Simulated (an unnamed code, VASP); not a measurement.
## One calculation of RuBrCl, two programs

```xyz
3
Lattice="3.5244 0.0000 0.0000 -1.7622 3.0522 0.0000 0.0000 0.0000 30.4144" Properties=species:S:1:pos:R:3 pbc="T T T"
Ru    0.0000    2.0348    8.8229
Cl    1.7622    1.0174   10.6261
Br    1.7622    1.0174    7.5511
```

Alike in both runs: task single point; functional PBE; k mesh 12 × 12 × 1; occupations fermi-dirac, width 0.02 eV; no spin polarisation.

|  | VASP | unnamed code |
| --- | --- | --- |
| version | VASP 6.6.1 | unnamed code |
| potentials or method | VASP PAW PBE potentials, release 64 (Ru_sv, Cl, Br) | plane waves, PAW |
| plane-wave cutoff (eV) | 520 | 420 |
| valence electrons in the cell | 30 | 30 |

```csv
,VASP,unnamed code,unnamed code less VASP
rms of the force components (eV/Å),0.072,0.072,-0.0003
```

Atom by atom the forces differ by 0.003 eV/Å (rms over components).

Time and hardware:

|  | VASP | unnamed code |
| --- | --- | --- |
| wall time | not given | 7.2 s |
| run on | 1 core | 4 threads |
| processor | Intel Xeon Platinum 8488C (Sapphire Rapids) | Arm Neoverse V1 |
| launch command | `mpirun -np 1 vasp_std > vasp.out` | `dft run input.yaml --threads 4 --pin off --max-ram 5529MiB --backend cpu --events-out ev --progress --plain --runs-dir out` |

Each run was timed once on a host shared with other jobs, which can slow it. A time includes anything else that the run computed. The unnamed code was a development build.
